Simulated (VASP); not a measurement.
Ta:

```
Ta
1.0
    -1.64000    1.64000    1.64000
     1.64000   -1.64000    1.64000
     1.64000    1.64000   -1.64000
Ta
1
Direct
  0.00000 0.00000 0.00000
```

| Item | Value |
| --- | --- |
| Program | VASP 6.6.1 |
| Task | relaxation of cell and atoms |
| Functional | r2SCAN |
| Dispersion | rVV10 |
| Potentials or basis | VASP PAW PBE potentials, release 64 (Ta_pv) |
| Cutoff | 550 eV |
| k mesh | 18 × 18 × 18 |
| Occupations | gaussian, width 0.1 eV |
| Spin | no spin polarisation |

At the start: pressure 4.2 GPa; volume 17.64 Å³/atom.

Question: How do energy, volume and symmetry change on relaxing?

Answer: Over 15 steps the energy falls by 4.6 meV/atom and the volume is 18.00 Å³/atom (+2.0 %); space group Im-3m (No. 229, to 0.1 Å) before and after.

The path:
```tsv
step	energy change (eV)	largest force (eV/Å)	pressure (GPa)	volume (Å³)
1	0.0000	0.0000	4.24	17.64
2	0.0202	0.0000	-8.84	18.86
3	-0.0046	0.0000	-0.05	18.00
4	-0.0046	0.0000	0.03	18.00
5	-0.0046	0.0000	0.03	18.00
6	-0.0046	0.0000	0.03	18.00
7	-0.0046	0.0000	0.03	18.00
8	-0.0046	0.0000	0.03	18.00
9	-0.0046	0.0000	0.03	18.00
10	-0.0046	0.0000	0.03	18.00
11	-0.0046	0.0000	0.03	18.00
12	-0.0046	0.0000	0.02	18.00
13	-0.0046	0.0000	0.02	18.00
14	-0.0046	0.0000	0.02	18.00
15	-0.0046	0.0000	0.02	18.00
```

Final structure:
```
Ta
1.0
    -1.65088    1.65088    1.65088
     1.65088   -1.65088    1.65088
     1.65088    1.65088   -1.65088
Ta
1
Direct
  0.00000 0.00000 0.00000
```

Caveat: the PAW data sets were made with another functional, which shifts forces and pressure a little.

Timing: the VASP run behind this took 26 min (wall time) on one MPI rank of Intel Xeon 8259CL. The command was `mpirun -np 1 vasp_std > vasp.out`. The host was shared, so the time is rough.
